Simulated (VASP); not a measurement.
Runs of VASP 6.6.1 on PbSe (Clausthalite). The structure is cubic, space group Fm-3m (No. 225). Conventional cell: a = 6.139 Å, b = 6.139 Å, c = 6.139 Å, α = 90.00°, β = 90.00°, γ = 90.00°. Pb (site symmetry m-3m) has 6 Se at 3.07 Å within 4.0 Å. Se (site symmetry m-3m) has 6 Pb at 3.07 Å within 4.0 Å. 

```tsv
level	k mesh	cutoff (eV)	grid for exact exchange (PRECFOCK)	screening parameter	gap on the mesh (eV)	pressure (GPa)
PBE	14 × 14 × 14	500	-	-	0.32	1.9
PBE	8 × 8 × 8	500	-	-	0.32	1.9
HSE06	4 × 4 × 4	400	Normal	0.2079 1/Å	0.74	(a)
PBE	12 × 12 × 12	500	-	-	0.32	1.9
```

Alike in all rows: task single point; potentials or basis VASP PAW PBE potentials, release 64 (Pb_d, Se); no spin polarisation; cell as given; smearing gaussian 0.01 eV.

Q: Fill in the values left out.

A: (a) 0.7.

Caveats: some runs use coarse meshes; spin-orbit coupling is left out, which moves the levels of the heavy elements; the PAW data sets were made with another functional, which shifts forces and pressure a little (some runs).

A k mesh can miss the band edges, and the runs leave out spin-orbit coupling on Pb, Se.

Wall-clock times with 2 atoms in the input: PBE single point (3 runs), 25 to 82 s each; HSE06 single point, 9.6 min. They ran on one MPI rank of AMD EPYC 7R43 (Zen 3). Launch command: `mpirun -np 1 vasp_std > vasp.out`. This isn't a like-for-like benchmark. The hosts were shared, so the times are rough.
